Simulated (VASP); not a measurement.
TePb:

```xyz
2
Lattice="0.0000 3.2679 3.2679 3.2679 0.0000 3.2679 3.2679 3.2679 0.0000" Properties=species:S:1:pos:R:3 pbc="T T T"
Te    3.2679    3.2679    3.2679
Pb    0.0000    0.0000    0.0000
```

Base run:

| Property | Result |
| --- | --- |
| Program | VASP 6.6.1 |
| Functional | r2SCAN |
| Potentials or basis | VASP PAW PBE potentials, release 64 (Te, Pb_d) |
| Cutoff | 550 eV |
| k mesh | 6 × 6 × 6 |
| Occupations | gaussian, width 0.01 eV |
| Spin | no spin polarisation |

Its results: band gap on the k mesh 1.09 eV; pressure 0.0 GPa.

The run is repeated on the same cell with these changes: functional from r2SCAN to PBE; cutoff from 550 eV to 500 eV. What comes out?

Band gap on the k mesh 0.80 eV; pressure 0.6 GPa.

Caveats: spin-orbit coupling is left out, which moves the levels of the heavy elements; the PAW data sets were made with another functional, which shifts forces and pressure a little (at least some runs).

A k mesh can miss the band edges.

Wall times with 2 atoms in the input: PBE single point, 35 s; r2SCAN single point, 2.8 min. They ran on one MPI rank of Intel Xeon 8259CL. Launch command: `mpirun -np 1 vasp_std > vasp.out`. Each time covers all that its run computed. The hosts were shared with other jobs, which can slow a run.
